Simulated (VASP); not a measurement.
# TiH4 (C2/m) in VASP: a series of runs

The runs below take TiH4 through single point, relaxation of cell and atoms, with PBE.

Everything below comes from runs of VASP 6.6.1. Logs are shortened: lines on timing, memory, paths and dates and some standing lists are left out, and cuts for length are marked.

## (1) The cell of the first run

Symmetry: C2/m, No. 12, monoclinic system. The conventional cell has a = 6.402 Å, b = 2.988 Å, c = 6.987 Å, α = 90.00°, β = 117.08°, γ = 90.00°. Within 2.4 Å of Ti (site symmetry m) lie 10 H at 1.82 to 1.97 Å. Within 2.4 Å of H (site symmetry m) lie 10 H at 1.73 to 2.31 Å and 2 Ti at 1.82 Å. H (site symmetry m) has 3 Ti at 1.93 to 1.96 Å and 12 H at 2.02 to 2.55 Å within 2.6 Å. H (site symmetry m) has 9 H at 1.87 to 2.48 Å and 3 Ti at 1.92 to 1.97 Å within 2.5 Å. Within 2.4 Å of H (site symmetry m) lie 11 H at 1.65 to 2.31 Å and 2 Ti at 1.82 to 1.83 Å.

## (2) Single point, PBE

File INCAR:

```
SYSTEM = TiH4
  PREC = Accurate
  ENCUT = 520
  EDIFF = 1E-6
  ISMEAR = 0
  SIGMA = 0.1
  LREAL = .FALSE.
  LASPH = .TRUE.
  NELM = 100
  ALGO = Normal
  ISIF = 2
  LWAVE = .FALSE.
  LCHARG = .FALSE.
  GGA = PE
  NBANDS = 27
```

File KPOINTS:

```
regular mesh
0
G
  6 6 4
  0 0 0
```

File POSCAR:

```
TiH4
1.0
    3.2011531073     -1.4939331201      0.0000000000
    3.2011531073      1.4939331201      0.0000000000
   -3.1801615724      0.0000000000      6.2210786343
Ti H
2 8
Direct
    0.3633804455      0.3633804455      0.7390557737
    0.6366195545      0.6366195545      0.2609442263
    0.8182324398      0.8182324398      0.8632181276
    0.9398971929      0.9398971929      0.2648962521
    0.6964715613      0.6964715613      0.5640859460
    0.3723978594      0.3723978594      0.0031880298
    0.6276021406      0.6276021406      0.9968119702
    0.3035284387      0.3035284387      0.4359140540
    0.0601028071      0.0601028071      0.7351037479
    0.1817675602      0.1817675602      0.1367818724
```

Potentials or basis: VASP PAW PBE potentials, release 64 (Ti_sv, H).

Launch:

```sh
cat potpaw_PBE.64/Ti_sv/POTCAR potpaw_PBE.64/H/POTCAR > POTCAR
mpirun -np 1 vasp_std > vasp.out
```

OUTCAR:

```text
SYSTEM = TiH4
   PREC = Accurate
   ENCUT = 520
   EDIFF = 1E-6
   ISMEAR = 0
   LREAL = .FALSE.
   LASPH = .TRUE.
   NELM = 100
   ISIF = 2
   GGA = PE

 ion  position               nearest neighbor table
   1  0.363  0.363  0.739-   3 1.82   3 1.82   6 1.82   7 1.83
   2  0.637  0.637  0.261-  10 1.82  10 1.82   7 1.82   6 1.83
   3  0.818  0.818  0.863-   1 1.82   1 1.82
   4  0.940  0.940  0.265-
   5  0.696  0.696  0.564-
   6  0.372  0.372  0.003-   1 1.82   2 1.83
   7  0.628  0.628  0.997-   2 1.82   1 1.83
   8  0.304  0.304  0.436-
   9  0.060  0.060  0.735-
  10  0.182  0.182  0.137-   2 1.82   2 1.82

  LATTYP: Found a base centered monoclinic cell.
 ALAT       =     6.4023062146
 B/A-ratio  =     0.4666859316
 C/A-ratio  =     1.0912928342
 COS(beta)  =    -0.4551677044

  Lattice vectors:

 A1 = (   3.2011531073,  -1.4939331201,   0.0000000000)
 A2 = (   3.2011531073,   1.4939331201,   0.0000000000)
 A3 = (  -3.1801615724,   0.0000000000,   6.2210786343)

Analysis of symmetry for initial positions (statically):
=====================================================================
 Subroutine PRICEL returns:
 Original cell was already a primitive cell.

 Routine SETGRP: Setting up the symmetry group for a
 base centered monoclinic supercell.

 Subroutine GETGRP returns: Found  4 space group operations
 (whereof  4 operations were pure point group operations)
 out of a pool of  4 trial point group operations.

The static configuration has the point symmetry C_2h.

Analysis of symmetry for dynamics (positions and initial velocities):
=====================================================================
 Subroutine PRICEL returns:
 Original cell was already a primitive cell.

 Routine SETGRP: Setting up the symmetry group for a
 base centered monoclinic supercell.

 Subroutine GETGRP returns: Found  4 space group operations
 (whereof  4 operations were pure point group operations)
 out of a pool of  4 trial point group operations.

The dynamic configuration has the point symmetry C_2h.

 Subroutine INISYM returns: Found  4 space group operations
 (whereof  4 operations are pure point group operations),
 and found     1 'primitive' translations

----------------------------------------------------------------------------------------

                                     Primitive cell

  volume of cell :      59.5022
[... 113 lines left out ...]
   POTIM  = 0.5000    time-step for ionic-motion
   TEBEG  =    0.0;   TEEND  =   0.0 temperature during run
   PSTRESS=    0.0 pullay stress
   NELECT =      32.0000    total number of electrons
   NUPDOWN=      -1.0000    fix difference up-down
   EMIN   =  10.00;   EMAX   =-10.00  energy-range for DOS
   EFERMI =   0.00;   METHOD = LEGACY
   ISMEAR =     0;   SIGMA  =   0.10  broadening in eV -4-tet -1-fermi 0-gaus
   EFERMI_NEDOS =   21; number of points for ismear=-14 and -15
   IALGO  =     38    algorithm
   IMIX   =      4    mixing-type and parameters
     AMIX     =   0.40;   BMIX     =  1.00
     AMIX_MAG =   1.60;   BMIX_MAG =  1.00
  volume/ion in A,a.u.               =       5.95        40.15
  Fermi-wavevector in a.u.,A,eV,Ry     =   1.331314  2.515818 24.114913  1.772396
  Thomas-Fermi vector in A             =   2.460334
   LORBIT       =      0    0 simple, 1 ext, 2 COOP (PROOUT), +10 PAW based schemes
   GGA     = PE    functional components
   LHFCALC =     F    Hartree Fock is set to
   AEXX    =    0.0000 exact exchange contribution
   IVDW    =     0    specifies the selected vdW correction
   LEPSILON=     F    determine dielectric tensor
   LRPA    =     F    only Hartree local field effects (RPA)
 non-spin polarized calculation
 Gauss-broadening in eV      SIGMA  =   0.10
  energy-cutoff  :      520.00
  volume of cell :       59.50
 maximum number of plane-waves:      1628
 NGX is ok and might be reduce to    28

 number of electron      32.0000001 magnetization

 Free energy of the ion-electron system (eV)
  ---------------------------------------------------
  ext. energy  EPLUGINS =         0.00000000
  ---------------------------------------------------
  free energy    TOTEN  =       -43.60394958 eV

  energy without entropy =      -43.59395311  energy(sigma->0) =      -43.59895134

 E-fermi :   5.4632     XC(G=0): -10.9478

 val. band max:        5.4369371326   @ k =   0.5000   0.3333   0.0000
 cond. band min:       5.4906774388   @ k =   0.1667  -0.0000   0.5000
 fundamental gap:      0.0537403062
 Fermi energy:         5.4632113634

 k-point     1 :       0.0000    0.0000    0.0000
  band No.  band energies     occupation
      1     -51.8769      2.00000
      2     -51.8610      2.00000
      3     -28.2326      2.00000
      4     -28.2149      2.00000
      5     -28.1307      2.00000
      6     -27.9789      2.00000
[... 709 lines left out ...]
     26      11.8041      0.00000
     27      13.7888      0.00000

 [... further k-points ...]

------------------------ aborting loop because EDIFF is reached ----------------------------------------

  FORCE on cell =-STRESS in cart. coord.  units (eV):
  Direction    XX          YY          ZZ          XY          YZ          ZX
  --------------------------------------------------------------------------------------
  -------------------------------------------------------------------------------------
  Total       -0.1471767      0.3064371     -0.2861799      0.0000000      0.0000000     -0.0842209
  in kB       -3.9629297      8.2512290     -7.7057759      0.0000000      0.0000000     -2.2677604
  external PRESSURE =      -1.1391589 kB  Pullay stress =       0.0000000 kB

 VOLUME and BASIS-vectors are now :
 -----------------------------------------------------------------------------
  energy-cutoff  :      520.00
  volume of cell :       59.50
      direct lattice vectors                 reciprocal lattice vectors
     3.201153107 -1.493933120  0.000000000     0.156193716 -0.334687004  0.079844876
     3.201153107  1.493933120  0.000000000     0.156193716  0.334687004  0.079844876
    -3.180161572  0.000000000  6.221078634     0.000000000  0.000000000  0.160743829

 POSITION                                       TOTAL-FORCE (eV/Angst)
 -----------------------------------------------------------------------------------
     -0.02384      0.00000      4.59772        -0.169975      0.000000     -0.108527
      3.24599      0.00000      1.62335         0.169975      0.000000      0.108527
      2.49340      0.00000      5.37015         0.034960      0.000000      0.021503
      5.17510      0.00000      1.64794        -0.079270      0.000000      0.005877
      2.66514      0.00000      3.50922         0.046316      0.000000      0.002587
      2.37407      0.00000      0.01983        -0.011007      0.000000     -0.035667
      0.84808      0.00000      6.20125         0.011007      0.000000      0.035667
      0.55700      0.00000      2.71186        -0.046316      0.000000     -0.002587
     -1.95295      0.00000      4.57314         0.079270      0.000000     -0.005877
      0.72874      0.00000      0.85093        -0.034960      0.000000     -0.021503
 -----------------------------------------------------------------------------------
    total drift:                                0.000000      0.000000      0.000000

  FREE ENERGIE OF THE ION-ELECTRON SYSTEM (eV)
  ---------------------------------------------------
  free  energy   TOTEN  =       -43.6039495797 eV

  energy  without entropy=      -43.5939531097  energy(sigma->0) =      -43.59895134
```

OSZICAR:

```text
N       E                     dE             d eps       ncg     rms          rms(c)
DAV:   1     0.337593520914E+03    0.33759E+03   -0.15430E+04  2538   0.134E+03
DAV:   2    -0.113006849087E+02   -0.34889E+03   -0.33230E+03  2587   0.411E+02
DAV:   3    -0.482349021248E+02   -0.36934E+02   -0.36254E+02  4090   0.118E+02
DAV:   4    -0.508412948405E+02   -0.26064E+01   -0.25890E+01  3457   0.283E+01
DAV:   5    -0.509661412791E+02   -0.12485E+00   -0.12482E+00  3575   0.465E+00    0.227E+01
DAV:   6    -0.437464457852E+02    0.72197E+01   -0.14529E+01  3160   0.466E+01    0.425E+00
DAV:   7    -0.436417266758E+02    0.10472E+00   -0.21459E+00  2929   0.137E+01    0.370E+00
DAV:   8    -0.436046288166E+02    0.37098E-01   -0.22637E-01  3853   0.354E+00    0.890E-01
DAV:   9    -0.436039776161E+02    0.65120E-03   -0.42339E-02  2947   0.250E+00    0.473E-01
DAV:  10    -0.436038896876E+02    0.87929E-04   -0.29616E-03  3142   0.618E-01    0.111E-01
DAV:  11    -0.436039462762E+02   -0.56589E-04   -0.76684E-04  3721   0.236E-01    0.262E-02
DAV:  12    -0.436039496673E+02   -0.33911E-05   -0.45631E-05  3356   0.557E-02    0.169E-02
DAV:  13    -0.436039495797E+02    0.87568E-07   -0.71864E-06  2837   0.228E-02
   1 F= -.43603950E+02 E0= -.43598951E+02  d E =-.999647E-02
```

stdout:

```text
POSCAR found type information on POSCAR TiH
 POSCAR found :  2 types and      10 ions
 scaLAPACK will be used
 LDA part: xc-table for (Slater+PW92), standard interpolation
 POSCAR, INCAR and KPOINTS ok, starting setup
 FFT: planning ... GRIDC
 FFT: planning ... GRID_SOFT
 FFT: planning ... GRID
 WAVECAR not read
 entering main loop
```

Run time: 39 s. Hardware: 1 thread of Intel Xeon 6975P-C (Granite Rapids), shared host; peak memory 0.22 GiB.

What came out:

| Item | Value |
| --- | --- |
| Free energy | -43.6039 eV |
| Pressure | -0.1 GPa |
| Largest force | 0.202 eV/Å |
| Band gap on the k mesh | zero (bands 16 and 17 overlap by 1.20 eV) |

Forces on the atoms (eV/Å):
```
Ti  -0.170  0.000 -0.109
Ti   0.170  0.000  0.109
H    0.035  0.000  0.022
H   -0.079  0.000  0.006
H    0.046  0.000  0.003
H   -0.011  0.000 -0.036
H    0.011  0.000  0.036
H   -0.046  0.000 -0.003
H    0.079  0.000 -0.006
H   -0.035  0.000 -0.022
```

Levels at points of the mesh, in eV from the Fermi level:
```tsv
k point	band 13	band 14	band 15	band 16	band 17	band 18	band 19	band 20
(0.00, 0.00, 0.00)	-2.20	-2.11	-1.98	0.87	0.90	1.25	1.32	1.48
(0.50, 0.00, 0.00)	-4.29	-3.97	-3.13	-1.90	0.97	1.39	1.43	2.03
(0.50, 0.50, 0.00)	-4.41	-3.03	-2.10	-1.12	0.76	1.70	1.81	1.92
(0.00, 0.00, 0.50)	-2.40	-2.28	-0.95	-0.28	0.76	0.96	1.03	1.94
(0.50, 0.00, 0.50)	-4.55	-4.20	-2.78	-1.79	0.70	1.37	1.51	1.89
(0.50, 0.50, 0.50)	-4.89	-4.08	-3.00	0.55	1.16	1.40	1.74	1.77
```

Caveat: the k points lie up to 0.40 Å⁻¹ apart, too coarse for converged energies and pressures of a metal.

[end of part 1 of 2]

The gap in the log of VASP goes by the Fermi energy; the results here count the filled bands.